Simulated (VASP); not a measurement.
# WS2 (P6_3/mmc) in VASP: relaxation of cell and atoms with LDA

Aim: the relaxation of cell and atoms of WS2 with LDA.

All numbers are computed with VASP 6.6.1; they aren't measurements. Logs are shortened: lines on timing, memory, paths and dates and some standing lists are left out, and cuts for length are marked.

## (1) The cell of the first run

The structure is hexagonal, space group P6_3/mmc (No. 194). The conventional cell has a = 3.127 Å, b = 3.127 Å, c = 12.165 Å, α = 90.00°, β = 90.00°, γ = 120.00°. Within 3.2 Å of W (site symmetry -6m2) lie 6 S at 2.39 Å and 6 W at 3.13 Å. S (site symmetry 3m) has 3 W at 2.39 Å and 7 S at 3.12 to 3.13 Å within 3.2 Å.

## (2) Relaxation of cell and atoms, LDA

INCAR

```
ALGO = Normal
EDIFF = 1E-6
EDIFFG = -0.005
ENCUT = 600
GGA = CA
IBRION = 2
ISIF = 3
ISMEAR = 0
LASPH = True
LCHARG = False
LREAL = False
LWAVE = False
NELM = 80
NSW = 100
PREC = Accurate
SIGMA = 0.02
```

KPOINTS

```
k-points
0
Gamma
  12 12 4
```

POSCAR

```
WS2
1.0
    3.1268625368      0.0000000000      0.0000000000
   -1.5634312684      2.7079423910      0.0000000000
    0.0000000000      0.0000000000     12.1650102507
W S
2 4
Direct
    0.3333333333      0.6666666667      0.2500000000
    0.6666666667      0.3333333333      0.7500000000
    0.3333333333      0.6666666667      0.6215636346
    0.6666666667      0.3333333333      0.1215636346
    0.3333333333      0.6666666667      0.8784363654
    0.6666666667      0.3333333333      0.3784363654
```

Potentials or basis: VASP PAW LDA potentials, release 64 (W_sv, S).

Run with:

```console
> cat potpaw_LDA.64/W_sv/POTCAR potpaw_LDA.64/S/POTCAR > POTCAR
> mpirun -np 1 vasp_std > vasp.out
```

OUTCAR:

```text
EDIFF = 1E-6
   EDIFFG = -0.005
   ENCUT = 600
   GGA = CA
   IBRION = 2
   ISIF = 3
   ISMEAR = 0
   LASPH = True
   LREAL = False
   NELM = 80
   NSW = 100
   PREC = Accurate

 ion  position               nearest neighbor table
   1  0.333  0.667  0.250-   4 2.39   6 2.39   4 2.39   6 2.39   4 2.39   6 2.39
   2  0.667  0.333  0.750-   3 2.39   5 2.39   3 2.39   5 2.39   3 2.39   5 2.39
   3  0.333  0.667  0.622-   2 2.39   2 2.39   2 2.39
   4  0.667  0.333  0.122-   1 2.39   1 2.39   1 2.39
   5  0.333  0.667  0.878-   2 2.39   2 2.39   2 2.39
   6  0.667  0.333  0.378-   1 2.39   1 2.39   1 2.39

  LATTYP: Found a hexagonal cell.
 ALAT       =     3.1268625368
 C/A-ratio  =     3.8904845056

  Lattice vectors:

 A1 = (   3.1268625368,   0.0000000000,   0.0000000000)
 A2 = (  -1.5634312684,   2.7079423910,   0.0000000000)
 A3 = (   0.0000000000,   0.0000000000,  12.1650102507)

Analysis of symmetry for initial positions (statically):
=====================================================================
 Subroutine PRICEL returns:
 Original cell was already a primitive cell.

 Routine SETGRP: Setting up the symmetry group for a
 hexagonal supercell.

 Subroutine GETGRP returns: Found 24 space group operations
 (whereof 12 operations were pure point group operations)
 out of a pool of 24 trial point group operations.

The static configuration has the point symmetry D_3d.
 The point group associated with its full space group is D_6h.

Analysis of symmetry for dynamics (positions and initial velocities):
=====================================================================
 Subroutine PRICEL returns:
 Original cell was already a primitive cell.

 Routine SETGRP: Setting up the symmetry group for a
 hexagonal supercell.

 Subroutine GETGRP returns: Found 24 space group operations
 (whereof 12 operations were pure point group operations)
 out of a pool of 24 trial point group operations.

The dynamic configuration has the point symmetry D_3d.
 The point group associated with its full space group is D_6h.

 Subroutine INISYM returns: Found 24 space group operations
 (whereof 12 operations are pure point group operations),
 and found     1 'primitive' translations

----------------------------------------------------------------------------------------

                                     Primitive cell

  volume of cell :     103.0056

  direct lattice vectors                    reciprocal lattice vectors
[... 105 lines left out ...]
   PSTRESS=    0.0 pullay stress
   NELECT =      52.0000    total number of electrons
   NUPDOWN=      -1.0000    fix difference up-down
   EMIN   =  10.00;   EMAX   =-10.00  energy-range for DOS
   EFERMI =   0.00;   METHOD = LEGACY
   ISMEAR =     0;   SIGMA  =   0.02  broadening in eV -4-tet -1-fermi 0-gaus
   EFERMI_NEDOS =   21; number of points for ismear=-14 and -15
   IALGO  =     38    algorithm
   IMIX   =      4    mixing-type and parameters
     AMIX     =   0.40;   BMIX     =  1.00
     AMIX_MAG =   1.60;   BMIX_MAG =  1.00
  volume/ion in A,a.u.               =      17.17       115.85
  Fermi-wavevector in a.u.,A,eV,Ry     =   1.303534  2.463322 23.119034  1.699201
  Thomas-Fermi vector in A             =   2.434530
   LORBIT       =      0    0 simple, 1 ext, 2 COOP (PROOUT), +10 PAW based schemes
   GGA     = CA    functional components
   LHFCALC =     F    Hartree Fock is set to
   AEXX    =    0.0000 exact exchange contribution
   IVDW    =     0    specifies the selected vdW correction
   LEPSILON=     F    determine dielectric tensor
   LRPA    =     F    only Hartree local field effects (RPA)
 conjugate gradient relaxation of ions
 non-spin polarized calculation
 Gauss-broadening in eV      SIGMA  =   0.02
  energy-cutoff  :      600.00
  volume of cell :      103.01
 maximum number of plane-waves:      3481
 NGX is ok and might be reduce to    28
   NGX = 13   NGY = 13   NGZ = 49

--------------------------------------- Ionic step        1  -------------------------------------------

 number of electron      52.0000003 magnetization

 Free energy of the ion-electron system (eV)
  ---------------------------------------------------
  ext. energy  EPLUGINS =         0.00000000
  ---------------------------------------------------
  free energy    TOTEN  =       -52.52790499 eV

  energy without entropy =      -52.52790499  energy(sigma->0) =      -52.52790499

------------------------ aborting loop because EDIFF is reached ----------------------------------------

  FORCE on cell =-STRESS in cart. coord.  units (eV):
  Direction    XX          YY          ZZ          XY          YZ          ZX
  --------------------------------------------------------------------------------------
  -------------------------------------------------------------------------------------
  Total        0.2650186      0.2650186      0.2153427      0.0000000      0.0000000     -0.0000000
  in kB        4.1221734      4.1221734      3.3495012      0.0000000      0.0000000     -0.0000000
  external PRESSURE =       3.8646160 kB  Pullay stress =       0.0000000 kB
[... 107 lines left out ...]
--------------------------------------- Ionic step        4  -------------------------------------------

 number of electron      52.0000003 magnetization

 Free energy of the ion-electron system (eV)
  ---------------------------------------------------
  ext. energy  EPLUGINS =         0.00000000
  ---------------------------------------------------
  free energy    TOTEN  =       -52.52820749 eV

  energy without entropy =      -52.52820749  energy(sigma->0) =      -52.52820749

 E-fermi :   7.8720     XC(G=0): -11.4075

 val. band max:        7.7408525880   @ k =   0.0000   0.0000   0.0000
 cond. band min:       8.5957227942   @ k =   0.1667   0.1667   0.0000
 fundamental gap:      0.8548702061
 Fermi energy:         7.8719808212

 k-point     1 :       0.0000    0.0000    0.0000
  band No.  band energies     occupation
      1     -66.4136      2.00000
      2     -66.4136      2.00000
      3     -30.9722      2.00000
      4     -30.9721      2.00000
      5     -30.7548      2.00000
      6     -30.7548      2.00000
[... 805 lines left out ...]
     30       9.9898      0.00000
     31      10.6847      0.00000

 [... further k-points ...]

------------------------ aborting loop because EDIFF is reached ----------------------------------------

  FORCE on cell =-STRESS in cart. coord.  units (eV):
  Direction    XX          YY          ZZ          XY          YZ          ZX
  --------------------------------------------------------------------------------------
  -------------------------------------------------------------------------------------
  Total        0.0090523      0.0090523      0.0036482      0.0000000     -0.0000000      0.0000000
  in kB        0.1405127      0.1405127      0.0566291      0.0000000     -0.0000000      0.0000000
  external PRESSURE =       0.1125515 kB  Pullay stress =       0.0000000 kB
[... 21 lines left out ...]
  FREE ENERGIE OF THE ION-ELECTRON SYSTEM (eV)
  ---------------------------------------------------
  free  energy   TOTEN  =       -52.5282074864 eV

  energy  without entropy=      -52.5282074864  energy(sigma->0) =      -52.52820749

 reached required accuracy - stopping structural energy minimisation
```

OSZICAR:

```text
N       E                     dE             d eps       ncg     rms          rms(c)
DAV:   1     0.552637614303E+03    0.55264E+03   -0.30997E+04  3774   0.187E+03
DAV:   2    -0.181184177783E+02   -0.57076E+03   -0.55915E+03  4120   0.482E+02
DAV:   3    -0.542437973190E+02   -0.36125E+02   -0.35486E+02  4478   0.108E+02
DAV:   4    -0.551235687639E+02   -0.87977E+00   -0.87712E+00  4315   0.175E+01
[... 32 lines left out ...]
DAV:   1    -0.525283160174E+02   -0.12778E-03   -0.36764E-03  3611   0.446E-01    0.733E-02
DAV:   2    -0.525282306736E+02    0.85344E-04   -0.30840E-04  4160   0.975E-02    0.348E-02
DAV:   3    -0.525282130386E+02    0.17635E-04   -0.39523E-05  4212   0.399E-02    0.154E-02
DAV:   4    -0.525282083148E+02    0.47237E-05   -0.71822E-06  3965   0.153E-02    0.119E-02
DAV:   5    -0.525282074864E+02    0.82841E-06   -0.23072E-06  2960   0.934E-03
   4 F= -.52528207E+02 E0= -.52528207E+02  d E =-.192354E-04
```

CONTCAR:

```text
WS2
   1.00000000000000
     3.1297731404574751    0.0000000000000000   -0.0000000000000000
    -1.5648865702287376    2.7104630477076914    0.0000000000000000
    -0.0000000000000000    0.0000000000000000   12.1674423474405629
  W               S
     2     4
Direct
     0.3333333332999970    0.6666666667000030    0.2500000000000000
     0.6666666667000030    0.3333333332999970    0.7500000000000000
     0.3333333332999970    0.6666666667000030    0.6215321516615770
     0.6666666667000030    0.3333333332999970    0.1215321516615770
     0.3333333332999970    0.6666666667000030    0.8784678483384230
     0.6666666667000030    0.3333333332999970    0.3784678483384230

  0.00000000E+00  0.00000000E+00  0.00000000E+00
  0.00000000E+00  0.00000000E+00  0.00000000E+00
  0.00000000E+00  0.00000000E+00  0.00000000E+00
  0.00000000E+00  0.00000000E+00  0.00000000E+00
  0.00000000E+00  0.00000000E+00  0.00000000E+00
  0.00000000E+00  0.00000000E+00  0.00000000E+00
```

Run time: 6.2 min. Hardware: 1 thread of Intel Xeon 6975P-C (Granite Rapids), shared host; peak memory 0.32 GiB.

What came out:

```
Free energy                           : -52.5282 eV
Relaxed volume                        : 17.20 Å³/atom
Relaxed cell                          : a = 3.130 Å, b = 3.130 Å, c = 12.167 Å, α = 90.00°, β = 90.00°, γ = 120.00°
Space group after relaxing (to 0.1 Å) : P6_3/mmc (No. 194)
Energy gained by relaxing             : 0.1 meV/atom
Ionic steps                           : 4
Pressure after relaxing               : 0.0 GPa
Band gap on the k mesh                : 0.85 eV (least direct gap 1.88 eV)
```

Forces in eV/Å, atoms in the order of the input:
```
W    0.000  0.000  0.000
W    0.000  0.000  0.000
S    0.000  0.000 -0.002
S    0.000  0.000 -0.002
S    0.000  0.000  0.002
S    0.000  0.000  0.002
```

The path:
```
step  energy change (eV)  largest force (eV/Å)  pressure (GPa)  volume (Å³)
   1              0.0000                0.0392            0.39       103.01
   2              0.0012                0.1039           -0.89       103.62
   3             -0.0003                0.0058            0.01       103.20
   4             -0.0003                0.0024            0.01       103.22
```

Final structure:
```xyz
6
Lattice="3.1298 0.0000 0.0000 -1.5649 2.7105 0.0000 0.0000 0.0000 12.1674" Properties=species:S:1:pos:R:3 pbc="T T T"
W     0.0000    1.8070    3.0419
W     1.5649    0.9035    9.1256
S     0.0000    1.8070    7.5625
S     1.5649    0.9035    1.4787
S     0.0000    1.8070   10.6887
S     1.5649    0.9035    4.6050
```

Levels at points of the mesh, in eV from the valence-band top:
| k point | band 23 | band 24 | band 25 | band 26 | band 27 | band 28 | band 29 | band 30 |
| --- | --- | --- | --- | --- | --- | --- | --- | --- |
| (0.00, 0.00, 0.00) | -2.24 | -1.44 | -1.39 | 0.00 | 2.31 | 2.31 | 2.32 | 2.32 |
| (0.50, 0.00, 0.00) | -1.97 | -1.78 | -1.73 | -1.58 | 2.32 | 2.37 | 2.55 | 2.93 |
| (0.00, 0.00, 0.50) | -2.27 | -2.27 | -0.33 | -0.33 | 2.30 | 2.30 | 2.30 | 2.30 |
| (0.50, 0.00, 0.50) | -1.85 | -1.85 | -1.66 | -1.66 | 2.34 | 2.34 | 2.77 | 2.77 |

Caveat: spin-orbit coupling is left out, which moves the levels of the heavy elements.
